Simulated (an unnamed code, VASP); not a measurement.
# Two plane-wave programs on Ru

```
Ru
1.0
     0.00000    2.58183    2.58183
     2.58183    0.00000    2.58183
     2.58183    2.58183    0.00000
Ru
2
Cartesian
  -0.5680 -0.7229 -0.7229
  0.5680 0.7229 0.7229
```

Change from the starting cell: shortest bond scaled by 0.88, PAW files.

Alike in both runs: task electric field gradients; functional r2SCAN; k mesh 10 × 10 × 10; occupations fermi-dirac, width 0.05 eV; no spin polarisation.

|  | VASP | unnamed code |
| --- | --- | --- |
| version | VASP 6.6.1 | unnamed code |
| potentials or method | VASP PAW PBE potentials, release 64 (Ru_sv) | PAW with the unnamed code's default frozen-core files, scalar-relativistic |
| plane-wave cutoff (eV) | 460 | 500 |
| valence electrons in the cell | 32 | 32 |

```csv
,VASP,unnamed code,unnamed code less VASP
rms of the force components (eV/Å),4.187,4.058,-0.1290
size of Vzz on the site where it differs most (V/Å²),201.9,234.0,+32.13
```

VASP's potentials were made for PBE, not for r2SCAN. Atom by atom the forces differ by 0.129 eV/Å (rms over components). The functional is the same, so the differences come from potentials, cutoffs and numerics.

Cost of the runs:

|  | VASP | unnamed code |
| --- | --- | --- |
| wall time | not given | 10 s |
| run on | 1 core | 1 thread |
| processor | Intel Xeon 6975P-C (Granite Rapids) | Arm Neoverse V2 |
| launch command | `mpirun -np 1 vasp_std > vasp.out` | `dft run input.yaml --threads 1 --pin off --max-ram 2048MiB --backend cpu --events-out ev --progress --plain --runs-dir out` |

Each time is that of a single run on a host shared with other jobs, which can slow it. A run may also have computed things that aren't shown. The unnamed code was a development build.
